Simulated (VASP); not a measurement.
# Tl (Im-3m) in VASP: notebook

Aim: see how the results for Tl move with the level of theory and the settings. Levels: PBE, RPBE, r2SCAN+rVV10, LDA. Tasks: single point.

Program: VASP 6.6.1. These are calculated values, not measurements. Logs are shortened: lines on timing, memory, paths and dates and some standing lists are left out, and cuts for length are marked.

### Step 1. The cell of the first run

The structure is cubic, space group Im-3m (No. 229). Conventional cell: a = 3.912 Å, b = 3.912 Å, c = 3.912 Å, α = 90.00°, β = 90.00°, γ = 90.00°. Tl (site symmetry m-3m) has 14 Tl at 3.39 to 3.91 Å within 4.5 Å.

This isn't the form of Tl at room conditions, which is hcp.

### Step 2. Single point, PBE

The input, INCAR:

```
PREC = Accurate
ENCUT = 520
EDIFF = 1E-6
ISMEAR = 0
SIGMA = 0.1
LREAL = False
LASPH = True
NELM = 100
ALGO = Normal
ISIF = 2
LWAVE = False
LCHARG = False
GGA = PE
NBANDS = 20
```

The input, KPOINTS:

```
regular mesh
0
Gamma
  10 10 10
```

The input, POSCAR:

```
Tl
1.0
    3.9119903500      0.0000000000      0.0000000000
    0.0000000000      3.9119903500      0.0000000000
    0.0000000000      0.0000000000      3.9119903500
Tl
2
Direct
    0.0000000000      0.0000000000      0.0000000000
    0.5000000000      0.5000000000      0.5000000000
```

Potentials or basis: VASP PAW PBE potentials, release 64 (Tl_d).

Started as:

```sh
cat potpaw_PBE.64/Tl_d/POTCAR > POTCAR
mpirun -np 1 vasp_std > vasp.out
```

OUTCAR:

```text
PREC = Accurate
   ENCUT = 520
   EDIFF = 1E-6
   ISMEAR = 0
   LREAL = False
   LASPH = True
   NELM = 100
   ISIF = 2
   GGA = PE

 ion  position               nearest neighbor table
   1  0.000  0.000  0.000-   2 3.39   2 3.39   2 3.39   2 3.39   2 3.39   2 3.39   2 3.39   2 3.39

   2  0.500  0.500  0.500-   1 3.39   1 3.39   1 3.39   1 3.39   1 3.39   1 3.39   1 3.39   1 3.39

  LATTYP: Found a simple cubic cell.
 ALAT       =     3.9119903500

  Lattice vectors:

 A1 = (   3.9119903500,   0.0000000000,   0.0000000000)
 A2 = (   0.0000000000,   3.9119903500,   0.0000000000)
 A3 = (   0.0000000000,   0.0000000000,   3.9119903500)

Analysis of symmetry for initial positions (statically):
=====================================================================
 Subroutine PRICEL returns following result:

  LATTYP: Found a body centered cubic cell.
 ALAT       =     3.9119903500

  Lattice vectors:

 A1 = (   1.9559951750,   1.9559951750,  -1.9559951750)
 A2 = (  -1.9559951750,   1.9559951750,   1.9559951750)
 A3 = (   1.9559951750,  -1.9559951750,   1.9559951750)

   2 primitive cells build up your supercell.

 Routine SETGRP: Setting up the symmetry group for a
 simple cubic supercell.

 Subroutine GETGRP returns: Found 48 space group operations
 (whereof 48 operations were pure point group operations)
 out of a pool of 48 trial point group operations.

The static configuration has the point symmetry O_h .

Analysis of symmetry for dynamics (positions and initial velocities):
=====================================================================
 Subroutine PRICEL returns following result:

  LATTYP: Found a body centered cubic cell.
 ALAT       =     3.9119903500

  Lattice vectors:

 A1 = (   1.9559951750,   1.9559951750,  -1.9559951750)
 A2 = (  -1.9559951750,   1.9559951750,   1.9559951750)
 A3 = (   1.9559951750,  -1.9559951750,   1.9559951750)

   2 primitive cells build up your supercell.

 Routine SETGRP: Setting up the symmetry group for a
 simple cubic supercell.

 Subroutine GETGRP returns: Found 48 space group operations
 (whereof 48 operations were pure point group operations)
 out of a pool of 48 trial point group operations.

The dynamic configuration has the point symmetry O_h .

 Subroutine INISYM returns: Found 48 space group operations
 (whereof 48 operations are pure point group operations),
 and found     2 'primitive' translations

----------------------------------------------------------------------------------------

                                     Primitive cell

  volume of cell :      29.9339

  direct lattice vectors                    reciprocal lattice vectors
     1.955995175  1.955995175 -1.955995175     0.255624352  0.255624352  0.000000000
    -1.955995175  1.955995175  1.955995175     0.000000000  0.255624352  0.255624352
     1.955995175 -1.955995175  1.955995175     0.255624352  0.000000000  0.255624352

  length of vectors
     3.387883022  3.387883022  3.387883022     0.361507426  0.361507426  0.361507426

  position of ions in fractional coordinates (direct lattice)
     0.000000000  0.000000000  0.000000000

  ion indices of the primitive-cell ions
   primitive index   ion index
                 1           1

----------------------------------------------------------------------------------------

 KPOINTS: regular mesh

Automatic generation of k-mesh.
 Grid dimensions read from file:
 generate k-points for:   10   10   10

 Generating k-lattice:

  Cartesian coordinates                     Fractional coordinates (reciprocal lattice)
     0.025562435  0.000000000  0.000000000     0.100000000  0.000000000  0.000000000
     0.000000000  0.025562435  0.000000000     0.000000000  0.100000000  0.000000000
     0.000000000  0.000000000  0.025562435     0.000000000  0.000000000  0.100000000

  Length of vectors
     0.025562435  0.025562435  0.025562435

  Shift w.r.t. Gamma in fractional coordinates (k-lattice)
     0.000000000  0.000000000  0.000000000

 Subroutine IBZKPT returns following result:
 ===========================================

 Found     56 irreducible k-points:

 Following reciprocal coordinates:
            Coordinates               Weight
  0.000000  0.000000  0.000000      1.000000
  0.100000  0.000000  0.000000      6.000000
  0.200000  0.000000  0.000000      6.000000
  0.300000  0.000000  0.000000      6.000000
  0.400000  0.000000  0.000000      6.000000
  0.500000  0.000000  0.000000      3.000000
[... 16 lines left out ...]
  0.200000  0.100000  0.100000     24.000000
  0.300000  0.100000  0.100000     24.000000
 [... further k-points ...]
   k-points           NKPTS =     56   k-points in BZ     NKDIM =     56   number of bands    NBANDS=     20
   number of dos      NEDOS =    301   number of ions     NIONS =      2
   total plane-waves  NPLWV =  27000
   dimension x,y,z NGX =    30 NGY =   30 NGZ =   30
   dimension x,y,z NGXF=    60 NGYF=   60 NGZF=   60
   ions per type =               2
   NGX,Y,Z   is equivalent  to a cutoff of  12.75, 12.75, 12.75 a.u.
   NGXF,Y,Z  is equivalent  to a cutoff of  25.50, 25.50, 25.50 a.u.
 SYSTEM =  unknown system
   PREC   = accura    normal or accurate (medium, high low for compatibility)
   ISTART =      0    job   : 0-new  1-cont  2-samecut
   ICHARG =      2    charge: 1-file 2-atom 10-const
   ISPIN  =      1    spin polarized calculation?
   LNONCOLLINEAR =      F non collinear calculations
   LSORBIT =      F    spin-orbit coupling
   LASPH  =      T    aspherical Exc in radial PAW
   ENCUT  =  520.0 eV  38.22 Ry    6.18 a.u.   7.27  7.27  7.27*2*pi/ulx,y,z
   NELM   =    100;   NELMIN=  2; NELMDL= -5     # of ELM steps
   EDIFF  = 0.1E-05   stopping-criterion for ELM
   LREAL  =      F    real-space projection
   EDIFFG = 0.1E-04   stopping-criterion for IOM
   NSW    =      0    number of steps for IOM
   IBRION =     -1    ionic relax: 0-MD 1-quasi-New 2-CG
   NFREE  =      0    steps in history (QN), initial steepest desc. (CG)
   ISIF   =      2    stress and relaxation
   ISYM   =      2    0-nonsym 1-usesym 2-fastsym
   POTIM  = 0.5000    time-step for ionic-motion
   TEBEG  =    0.0;   TEEND  =   0.0 temperature during run
   PSTRESS=    0.0 pullay stress
   NELECT =      26.0000    total number of electrons
   NUPDOWN=      -1.0000    fix difference up-down
   EMIN   =  10.00;   EMAX   =-10.00  energy-range for DOS
   EFERMI =   0.00;   METHOD = LEGACY
   ISMEAR =     0;   SIGMA  =   0.10  broadening in eV -4-tet -1-fermi 0-gaus
   EFERMI_NEDOS =   21; number of points for ismear=-14 and -15
   IALGO  =     38    algorithm
   IMIX   =      4    mixing-type and parameters
     AMIX     =   0.40;   BMIX     =  1.00
     AMIX_MAG =   1.60;   BMIX_MAG =  1.00
  volume/ion in A,a.u.               =      29.93       202.00
  Fermi-wavevector in a.u.,A,eV,Ry     =   1.239752  2.342792 20.911953  1.536985
  Thomas-Fermi vector in A             =   2.374222
   LORBIT       =      0    0 simple, 1 ext, 2 COOP (PROOUT), +10 PAW based schemes
   GGA     = PE    functional components
   LHFCALC =     F    Hartree Fock is set to
   AEXX    =    0.0000 exact exchange contribution
   IVDW    =     0    specifies the selected vdW correction
   LEPSILON=     F    determine dielectric tensor
   LRPA    =     F    only Hartree local field effects (RPA)
 non-spin polarized calculation
 Gauss-broadening in eV      SIGMA  =   0.10
  energy-cutoff  :      520.00
  volume of cell :       59.87
 maximum number of plane-waves:      1640
 NGX is ok and might be reduce to    30

 number of electron      25.9999989 magnetization

 Free energy of the ion-electron system (eV)
  ---------------------------------------------------
  ext. energy  EPLUGINS =         0.00000000
  ---------------------------------------------------
  free energy    TOTEN  =        -4.44921698 eV

  energy without entropy =       -4.44464933  energy(sigma->0) =       -4.44693316

 E-fermi :   6.0407     XC(G=0):  -9.9671

 val. band max:        6.0223588939   @ k =   0.4000   0.2000   0.1000
 cond. band min:       6.2263017609   @ k =   0.2000   0.2000   0.2000
 fundamental gap:      0.2039428670
 Fermi energy:         6.0407266313

 k-point     1 :       0.0000    0.0000    0.0000
  band No.  band energies     occupation
      1      -5.6902      2.00000
      2      -5.6902      2.00000
      3      -5.5121      2.00000
      4      -5.5121      2.00000
      5      -5.5121      2.00000
      6      -5.1258      2.00000
[... 12 lines left out ...]
     19      16.4645      0.00000
     20      16.4645      0.00000

 k-point     2 :       0.1000    0.0000    0.0000
  band No.  band energies     occupation
      1      -5.6760      2.00000
      2      -5.6634      2.00000
      3      -5.5051      2.00000
      4      -5.5051      2.00000
      5      -5.4982      2.00000
      6      -5.1391      2.00000
[... 12 lines left out ...]
     19      16.0245      0.00000
     20      16.0245      0.00000

 k-point     3 :       0.2000    0.0000    0.0000
  band No.  band energies     occupation
      1      -5.6349      2.00000
      2      -5.5888      2.00000
      3      -5.4829      2.00000
      4      -5.4829      2.00000
      5      -5.4577      2.00000
      6      -5.1781      2.00000
[... 12 lines left out ...]
     19      14.8899      0.00000
     20      14.8899      0.00000

 k-point     4 :       0.3000    0.0000    0.0000
  band No.  band energies     occupation
      1      -5.5712      2.00000
      2      -5.4824      2.00000
      3      -5.4432      2.00000
      4      -5.4432      2.00000
      5      -5.3945      2.00000
      6      -5.2391      2.00000
[... 12 lines left out ...]
     19      13.5115      0.00000
     20      15.6647      0.00000

 k-point     5 :       0.4000    0.0000    0.0000
  band No.  band energies     occupation
      1      -5.4914      2.00000
      2      -5.3836      2.00000
      3      -5.3836      2.00000
      4      -5.3660      2.00000
      5      -5.3167      2.00000
      6      -5.3144      2.00000
[... 12 lines left out ...]
     19      13.4544      0.00000
     20      14.7737      0.00000

 k-point     6 :       0.5000    0.0000    0.0000
  band No.  band energies     occupation
      1      -5.4036      2.00000
      2      -5.4036      2.00000
      3      -5.3045      2.00000
      4      -5.3045      2.00000
      5      -5.3045      2.00000
      6      -5.3045      2.00000
[... 12 lines left out ...]
     19      14.0375      0.00000
     20      14.0375      0.00000

 k-point     7 :       0.1000    0.1000    0.0000
  band No.  band energies     occupation
      1      -5.6568      2.00000
      2      -5.6431      2.00000
      3      -5.5278      2.00000
      4      -5.5013      2.00000
      5      -5.4554      2.00000
      6      -5.1426      2.00000
[... 12 lines left out ...]
     19      15.7193      0.00000
     20      16.0171      0.00000
[... 277 lines left out ...]
 k-point    20 :       0.5000    0.4000    0.0000
  band No.  band energies     occupation
      1      -5.6542      2.00000
      2      -5.6542      2.00000
      3      -5.6179      2.00000
      4      -5.6179      2.00000
      5      -5.1625      2.00000
      6      -5.1625      2.00000
[... 12 lines left out ...]
     19      16.2326      0.00000
     20      16.2326      0.00000

 k-point    21 :       0.5000    0.5000    0.0000
  band No.  band energies     occupation
      1      -5.6744      2.00000
      2      -5.6744      2.00000
      3      -5.6365      2.00000
      4      -5.6365      2.00000
      5      -5.1513      2.00000
      6      -5.1513      2.00000
[... 12 lines left out ...]
     19      15.8681      0.00000
     20      15.8681      0.00000

 k-point    22 :       0.1000    0.1000    0.1000
  band No.  band energies     occupation
      1      -5.6308      2.00000
      2      -5.6308      2.00000
      3      -5.5217      2.00000
      4      -5.5217      2.00000
      5      -5.4206      2.00000
      6      -5.1370      2.00000
[... 12 lines left out ...]
     19      15.2928      0.00000
     20      15.2928      0.00000

 k-point    23 :       0.2000    0.1000    0.1000
  band No.  band energies     occupation
      1      -5.5956      2.00000
      2      -5.5591      2.00000
      3      -5.5404      2.00000
      4      -5.5025      2.00000
      5      -5.3574      2.00000
      6      -5.1681      2.00000
[... 12 lines left out ...]
     19      14.8983      0.00000
     20      15.0547      0.00000

 k-point    24 :       0.3000    0.1000    0.1000
  band No.  band energies     occupation
      1      -5.5420      2.00000
      2      -5.5396      2.00000
      3      -5.4697      2.00000
      4      -5.4604      2.00000
      5      -5.2827      2.00000
      6      -5.2683      2.00000
[... 12 lines left out ...]
     19      14.5523      0.00000
     20      16.9021      0.00000

 [... further k-points ...]

------------------------ aborting loop because EDIFF is reached ----------------------------------------

  FORCE on cell =-STRESS in cart. coord.  units (eV):
  Direction    XX          YY          ZZ          XY          YZ          ZX
  --------------------------------------------------------------------------------------
  -------------------------------------------------------------------------------------
  Total        0.4561929      0.4561929      0.4561929      0.0000000      0.0000000     -0.0000000
  in kB       12.2085976     12.2085976     12.2085976      0.0000000      0.0000000     -0.0000000
  external PRESSURE =      12.2085976 kB  Pullay stress =       0.0000000 kB

 VOLUME and BASIS-vectors are now :
 -----------------------------------------------------------------------------
  energy-cutoff  :      520.00
  volume of cell :       59.87
      direct lattice vectors                 reciprocal lattice vectors
     3.911990350  0.000000000  0.000000000     0.255624352  0.000000000  0.000000000
     0.000000000  3.911990350  0.000000000     0.000000000  0.255624352  0.000000000
     0.000000000  0.000000000  3.911990350     0.000000000  0.000000000  0.255624352

 POSITION                                       TOTAL-FORCE (eV/Angst)
 -----------------------------------------------------------------------------------
      0.00000      0.00000      0.00000        -0.000000     -0.000000     -0.000000
      1.95600      1.95600      1.95600         0.000000      0.000000      0.000000
 -----------------------------------------------------------------------------------
    total drift:                                0.000000      0.000000      0.000000

  FREE ENERGIE OF THE ION-ELECTRON SYSTEM (eV)
  ---------------------------------------------------
  free  energy   TOTEN  =        -4.4492169846 eV

  energy  without entropy=       -4.4446493334  energy(sigma->0) =       -4.44693316
```

Run time: 36 s. Hardware: 1 thread of Intel Xeon Platinum 8488C (Sapphire Rapids), shared host; peak memory 0.2 GiB.

What came out:

| Property | Result |
| --- | --- |
| Free energy | -4.4492 eV |
| Pressure | 1.2 GPa |
| Band gap on the k mesh | zero (bands 13 and 14 overlap by 6.12 eV) |

Caveat: spin-orbit coupling is left out, which moves the levels of the heavy elements.

[end of part 1 of 2]

The gap in the log of VASP goes by the Fermi energy; the results here count the filled bands.